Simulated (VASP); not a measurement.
# SbMo3 (P6_3/mmc) in VASP: further runs

SbMo3 is run at these levels: PBE; tasks: single point, relaxation of cell and atoms.

All numbers are computed with VASP 6.6.1; they aren't measurements. Logs are shortened: lines on timing, memory, paths and dates and some standing lists are left out, and cuts for length are marked.

## (1) The cell of the first run

The structure is hexagonal, space group P6_3/mmc (No. 194). The conventional cell has a = 5.946 Å, b = 5.946 Å, c = 4.773 Å, α = 90.00°, β = 90.00°, γ = 120.00°. Within 3.9 Å of Sb (site symmetry -6m2) lie 12 Mo at 2.94 to 2.97 Å. Within 3.9 Å of Mo (site symmetry mm2) lie 4 Sb at 2.94 to 2.97 Å and 8 Mo at 2.94 to 2.98 Å.

## (2) Single point, PBE

INCAR

```
ALGO = Fast ; EDIFF = 1E-6
ENCUT = 520 ; GGA = PE
ISIF = 2 ; ISMEAR = 0
LASPH = True ; LCHARG = False
LREAL = False ; LWAVE = False
NBANDS = 57 ; NELM = 60
PREC = Accurate ; SIGMA = 0.1
```

KPOINTS

```
k-points
0
Gamma
  6 6 4
```

POSCAR

```
SbMo3
1.0
    5.9464224992      0.0000000000      0.0000000000
   -2.9732112496      5.1497529459      0.0000000000
    0.0000000000      0.0000000000      4.7729215429
Sb Mo
2 6
Direct
    0.3333333333      0.6666666667      0.2500000000
    0.6666666667      0.3333333333      0.7500000000
    0.8330000000      0.6660000000      0.2500000000
    0.1670000000      0.8330000000      0.7500000000
    0.3340000000      0.1670000000      0.2500000000
    0.1670000000      0.3340000000      0.7500000000
    0.8330000000      0.1670000000      0.2500000000
    0.6660000000      0.8330000000      0.7500000000
```

Potentials or basis: VASP PAW PBE potentials, release 64 (Sb, Mo_sv).

Started as:

```
$ cat potpaw_PBE.64/Sb/POTCAR potpaw_PBE.64/Mo_sv/POTCAR > POTCAR
$ mpirun -np 1 vasp_std > vasp.out
```

OUTCAR:

```text
EDIFF = 1E-6
   ENCUT = 520
   GGA = PE
   ISIF = 2
   ISMEAR = 0
   LASPH = True
   LREAL = False
   NELM = 60
   PREC = Accurate

 ion  position               nearest neighbor table
   1  0.333  0.667  0.250-   4 2.94   4 2.94   6 2.94   6 2.94   8 2.94   8 2.94   5 2.97   3 2.97
                             7 2.97   7 2.97   5 2.97   3 2.97
   2  0.667  0.333  0.750-   7 2.94   7 2.94   3 2.94   3 2.94   5 2.94   5 2.94   8 2.97   6 2.97
                             4 2.97   4 2.97   8 2.97   6 2.97
   3  0.833  0.666  0.250-   2 2.94   2 2.94   8 2.94   4 2.94   4 2.94   8 2.94   5 2.97   7 2.97
                             1 2.97   1 2.97   7 2.98   5 2.98
   4  0.167  0.833  0.750-   1 2.94   1 2.94   5 2.94   5 2.94   3 2.94   3 2.94   6 2.97   8 2.97
                             2 2.97   2 2.97   6 2.98   8 2.98
   5  0.334  0.167  0.250-   2 2.94   2 2.94   4 2.94   4 2.94   6 2.94   6 2.94   3 2.97   7 2.97
                             1 2.97   1 2.97   3 2.98   7 2.98
   6  0.167  0.334  0.750-   1 2.94   1 2.94   7 2.94   5 2.94   5 2.94   7 2.94   8 2.97   4 2.97
                             2 2.97   2 2.97   4 2.98   8 2.98
   7  0.833  0.167  0.250-   2 2.94   2 2.94   8 2.94   8 2.94   6 2.94   6 2.94   3 2.97   5 2.97
                             1 2.97   1 2.97   3 2.98   5 2.98
   8  0.666  0.833  0.750-   1 2.94   1 2.94   7 2.94   7 2.94   3 2.94   3 2.94   6 2.97   4 2.97
                             2 2.97   2 2.97   6 2.98   4 2.98

  LATTYP: Found a hexagonal cell.
 ALAT       =     5.9464224992
 C/A-ratio  =     0.8026542923

  Lattice vectors:

 A1 = (   5.9464224992,   0.0000000000,   0.0000000000)
 A2 = (  -2.9732112496,   5.1497529459,   0.0000000000)
 A3 = (   0.0000000000,   0.0000000000,   4.7729215429)

Analysis of symmetry for initial positions (statically):
=====================================================================
 Subroutine PRICEL returns:
 Original cell was already a primitive cell.

 Routine SETGRP: Setting up the symmetry group for a
 hexagonal supercell.

 Subroutine GETGRP returns: Found 24 space group operations
 (whereof 12 operations were pure point group operations)
 out of a pool of 24 trial point group operations.

The static configuration has the point symmetry D_3d.
 The point group associated with its full space group is D_6h.

Analysis of symmetry for dynamics (positions and initial velocities):
=====================================================================
 Subroutine PRICEL returns:
 Original cell was already a primitive cell.

[... 123 lines left out ...]
   ISYM   =      2    0-nonsym 1-usesym 2-fastsym
   POTIM  = 0.5000    time-step for ionic-motion
   TEBEG  =    0.0;   TEEND  =   0.0 temperature during run
   PSTRESS=    0.0 pullay stress
   NELECT =      94.0000    total number of electrons
   NUPDOWN=      -1.0000    fix difference up-down
   EMIN   =  10.00;   EMAX   =-10.00  energy-range for DOS
   EFERMI =   0.00;   METHOD = LEGACY
   ISMEAR =     0;   SIGMA  =   0.10  broadening in eV -4-tet -1-fermi 0-gaus
   EFERMI_NEDOS =   21; number of points for ismear=-14 and -15
   IALGO  =     68    algorithm
   IMIX   =      4    mixing-type and parameters
     AMIX     =   0.40;   BMIX     =  1.00
     AMIX_MAG =   1.60;   BMIX_MAG =  1.00
  volume/ion in A,a.u.               =      18.27       123.29
  Fermi-wavevector in a.u.,A,eV,Ry     =   1.413108  2.670387 27.169116  1.996874
  Thomas-Fermi vector in A             =   2.534787
   LORBIT       =      0    0 simple, 1 ext, 2 COOP (PROOUT), +10 PAW based schemes
   GGA     = PE    functional components
   LHFCALC =     F    Hartree Fock is set to
   AEXX    =    0.0000 exact exchange contribution
   IVDW    =     0    specifies the selected vdW correction
   LEPSILON=     F    determine dielectric tensor
   LRPA    =     F    only Hartree local field effects (RPA)
 non-spin polarized calculation
 RMM-DIIS sequential band-by-band and
 Gauss-broadening in eV      SIGMA  =   0.10
  energy-cutoff  :      520.00
  volume of cell :      146.16
 maximum number of plane-waves:      3957
 NGX is ok and might be reduce to    48

 number of electron      94.0000017 magnetization

 Free energy of the ion-electron system (eV)
  ---------------------------------------------------
  ext. energy  EPLUGINS =         0.00000000
  ---------------------------------------------------
  free energy    TOTEN  =       -71.01416877 eV

  energy without entropy =      -70.97458594  energy(sigma->0) =      -70.99437735

 E-fermi :  11.4350     XC(G=0): -12.3721

 val. band max:       11.4349133640   @ k =   0.3333   0.1667   0.2500
 cond. band min:      11.4452412059   @ k =   0.3333   0.3333   0.2500
 fundamental gap:      0.0103278419
 Fermi energy:        11.4350288657

 k-point     1 :       0.0000    0.0000    0.0000
  band No.  band energies     occupation
      1     -49.7096      2.00000
      2     -49.6244      2.00000
      3     -49.6244      2.00000
      4     -49.6162      2.00000
      5     -49.5791      2.00000
      6     -49.5791      2.00000
[... 1249 lines left out ...]
     56      12.8841      0.00000
     57      13.0027      0.00000

------------------------ aborting loop because EDIFF is reached ----------------------------------------

  FORCE on cell =-STRESS in cart. coord.  units (eV):
  Direction    XX          YY          ZZ          XY          YZ          ZX
  --------------------------------------------------------------------------------------
  -------------------------------------------------------------------------------------
  Total      -16.0151594    -16.0151594     -6.6830365     -0.0000000      0.0000000      0.0000000
  in kB     -175.5558860   -175.5558860    -73.2584896     -0.0000000      0.0000000      0.0000000
  external PRESSURE =    -141.4567539 kB  Pullay stress =       0.0000000 kB

 VOLUME and BASIS-vectors are now :
 -----------------------------------------------------------------------------
  energy-cutoff  :      520.00
  volume of cell :      146.16
      direct lattice vectors                 reciprocal lattice vectors
     5.946422499  0.000000000  0.000000000     0.168168340  0.097092036  0.000000000
    -2.973211250  5.149752946  0.000000000     0.000000000  0.194184073  0.000000000
     0.000000000  0.000000000  4.772921543     0.000000000  0.000000000  0.209515281

 POSITION                                       TOTAL-FORCE (eV/Angst)
 -----------------------------------------------------------------------------------
     -0.00000      3.43317      1.19323        -0.000000      0.000000     -0.000000
      2.97321      1.71658      3.57969        -0.000000      0.000000     -0.000000
      2.97321      3.42974      1.19323        -0.000000      0.644782     -0.000000
     -1.48363      4.28974      3.57969        -0.558397      0.322391      0.000000
      1.48958      0.86001      1.19323        -0.558397     -0.322391      0.000000
      0.00000      1.72002      3.57969        -0.000000     -0.644782      0.000000
      4.45684      0.86001      1.19323         0.558397     -0.322391      0.000000
      1.48363      4.28974      3.57969         0.558397      0.322391     -0.000000
 -----------------------------------------------------------------------------------
    total drift:                               -0.000001      0.000000      0.000000

  FREE ENERGIE OF THE ION-ELECTRON SYSTEM (eV)
  ---------------------------------------------------
  free  energy   TOTEN  =       -71.0141687654 eV

  energy  without entropy=      -70.9745859434  energy(sigma->0) =      -70.99437735
```

OSZICAR:

```text
N       E                     dE             d eps       ncg     rms          rms(c)
DAV:   1     0.114542559262E+04    0.11454E+04   -0.55050E+04  2514   0.164E+03
DAV:   2    -0.223244882795E+02   -0.11678E+04   -0.11379E+04  2598   0.503E+02
DAV:   3    -0.728088846051E+02   -0.50484E+02   -0.47937E+02  3202   0.949E+01
DAV:   4    -0.744982370773E+02   -0.16894E+01   -0.16284E+01  3067   0.159E+01
DAV:   5    -0.745454545457E+02   -0.47217E-01   -0.46828E-01  3067   0.233E+00    0.260E+01
RMM:   6    -0.712227914952E+02    0.33227E+01   -0.91414E+00  2404   0.134E+01    0.816E+00
RMM:   7    -0.710428429592E+02    0.17995E+00   -0.39090E+00  2607   0.661E+00    0.241E+00
RMM:   8    -0.710146611297E+02    0.28182E-01   -0.66156E-01  2562   0.352E+00    0.136E+00
RMM:   9    -0.710108936214E+02    0.37675E-02   -0.17165E-01  3056   0.127E+00    0.289E-01
RMM:  10    -0.710135893677E+02   -0.26957E-02   -0.44272E-02  3403   0.492E-01    0.147E-01
RMM:  11    -0.710140232284E+02   -0.43386E-03   -0.54758E-03  3378   0.212E-01    0.904E-02
RMM:  12    -0.710141009622E+02   -0.77734E-04   -0.16167E-03  3354   0.113E-01    0.297E-02
RMM:  13    -0.710141516863E+02   -0.50724E-04   -0.56355E-04  3453   0.527E-02    0.188E-02
RMM:  14    -0.710141662146E+02   -0.14528E-04   -0.17001E-04  3317   0.249E-02    0.127E-02
RMM:  15    -0.710141672551E+02   -0.10405E-05   -0.53696E-05  2648   0.133E-02    0.798E-03
RMM:  16    -0.710141682607E+02   -0.10056E-05   -0.27124E-05  2466   0.960E-03    0.297E-03
RMM:  17    -0.710141684960E+02   -0.23534E-06   -0.12362E-05  2336   0.687E-03    0.287E-03
RMM:  18    -0.710141687654E+02   -0.26936E-06   -0.42273E-06  1949   0.370E-03
   1 F= -.71014169E+02 E0= -.70994377E+02  d E =-.395828E-01
```

Run time: 2.4 min. Hardware: 1 thread of Intel Xeon 6975P-C (Granite Rapids), shared host; peak memory 0.34 GiB.

What came out:

```
Free energy            : -71.0142 eV
Pressure               : -14.1 GPa
Largest force          : 0.645 eV/Å
Band gap on the k mesh : zero (bands 47 and 48 overlap by 0.59 eV)
```

Forces on the atoms (eV/Å):
```
Sb   0.000  0.000  0.000
Sb   0.000  0.000  0.000
Mo   0.000  0.645  0.000
Mo  -0.558  0.322  0.000
Mo  -0.558 -0.322  0.000
Mo   0.000 -0.645  0.000
Mo   0.558 -0.322  0.000
Mo   0.558  0.322  0.000
```

Levels at points of the mesh, in eV from the Fermi level:
| k point | band 45 | band 46 | band 47 | band 48 | band 49 | band 50 |
| --- | --- | --- | --- | --- | --- | --- |
| (0.00, 0.00, 0.00) | -1.06 | 0.14 | 0.14 | 0.45 | 0.54 | 0.54 |
| (0.50, 0.00, 0.00) | -0.49 | -0.40 | -0.31 | -0.05 | 0.48 | 0.48 |
| (0.00, 0.00, 0.50) | -0.04 | -0.04 | -0.04 | -0.04 | 0.20 | 0.20 |
| (0.50, 0.00, 0.50) | -0.40 | -0.40 | -0.19 | -0.19 | 0.07 | 0.07 |

Caveat: the stress differs along the axes, from -18 to -7 GPa; spin-orbit coupling is left out, which moves the levels of the heavy elements.

## (3) Relaxation of cell and atoms, PBE

INCAR

```
  PREC = Accurate
  ENCUT = 600
  EDIFF = 1E-6
  ISMEAR = 0
  SIGMA = 0.1
  LREAL = F
  LASPH = T
  NELM = 60
  ALGO = Fast
  ISIF = 3
  LWAVE = F
  LCHARG = F
  GGA = PE
  IBRION = 2
  NSW = 90
  EDIFFG = -0.04
```

KPOINTS

```
regular mesh
0
Gamma
  3 3 4
```

POSCAR is that of step 2.

Potentials or basis: VASP PAW PBE potentials, release 64 (Sb, Mo_sv).

Started as:

```
$ cat potpaw_PBE.64/Sb/POTCAR potpaw_PBE.64/Mo_sv/POTCAR > POTCAR
$ mpirun -np 1 vasp_std > vasp.out
```

Run time: 7.3 min. Hardware: 1 thread of Intel Xeon 6975P-C (Granite Rapids), shared host; peak memory 0.34 GiB.

It converged, with:

```yaml
Free_energy: -71.7985 eV
Relaxed_volume: 16.88 Å³/atom
Relaxed_cell: a = 5.670 Å, b = 5.670 Å, c = 4.850 Å, α = 90.00°, β = 90.00°, γ = 120.00°
Space_group_after_relaxing_to_0.1_Å: P6_3/mmc (No. 194)
Energy_gained_by_relaxing: 105.7 meV/atom
Ionic_steps: 9
Pressure_after_relaxing: 0.0 GPa
Largest_force_after_relaxing: 0.032 eV/Å
Band_gap_on_the_k_mesh: zero (bands 47 and 48 overlap by 0.54 eV)
```

Forces in eV/Å, atoms in the order of the input:
```
Sb   0.000  0.000  0.000
Sb   0.000  0.000  0.000
Mo   0.000  0.032  0.000
Mo  -0.028  0.016  0.000
Mo  -0.028 -0.016  0.000
Mo   0.000 -0.032  0.000
Mo   0.028 -0.016  0.000
Mo   0.028  0.016  0.000
```

Stress tensor (GPa, compression positive):
```
 0.04  0.00  0.00
 0.00  0.04  0.00
 0.00  0.00 -0.11
```

The path:
```csv
step,energy change (eV),largest force (eV/Å),pressure (GPa),volume (Å³)
1,0.0000,0.6788,-14.13,146.16
2,1.8892,0.2778,49.76,114.56
3,-0.6709,0.5612,0.72,134.30
4,-0.6729,0.5507,1.55,133.80
5,-0.8397,0.0978,1.30,134.13
6,-0.8413,0.0394,1.36,134.16
7,-0.8329,0.0796,-2.42,136.65
8,-0.8452,0.0534,-0.05,135.03
9,-0.8459,0.0320,-0.01,135.04
```

Final structure:
```
Sb Mo
1.0
     5.67020    0.00000    0.00000
    -2.83510    4.91054    0.00000
     0.00000    0.00000    4.84989
Sb Mo
2 6
Direct
  0.33333 0.66667 0.25000
  0.66667 0.33333 0.75000
  0.83714 0.67429 0.25000
  0.16286 0.83714 0.75000
  0.32571 0.16286 0.25000
  0.16286 0.32571 0.75000
  0.83714 0.16286 0.25000
  0.67429 0.83714 0.75000
```

Levels at points of the mesh, in eV from the Fermi level:
```csv
k point,band 44,band 45,band 46,band 47,band 48,band 49,band 50,band 51
"(0.00, 0.00, 0.00)",-1.24,-1.21,0.34,0.34,0.67,0.67,0.79,1.02
"(0.00, 0.00, 0.50)",-2.28,0.18,0.18,0.18,0.18,0.44,0.44,0.49
```

Caveat: the k points lie up to 0.43 Å⁻¹ apart in the final cell, too coarse for converged energies and pressures of a metal; spin-orbit coupling is left out, which moves the levels of the heavy elements.

(Continued in part 2 of 2.)

The gap in the log of VASP goes by the Fermi energy; the results here count the filled bands.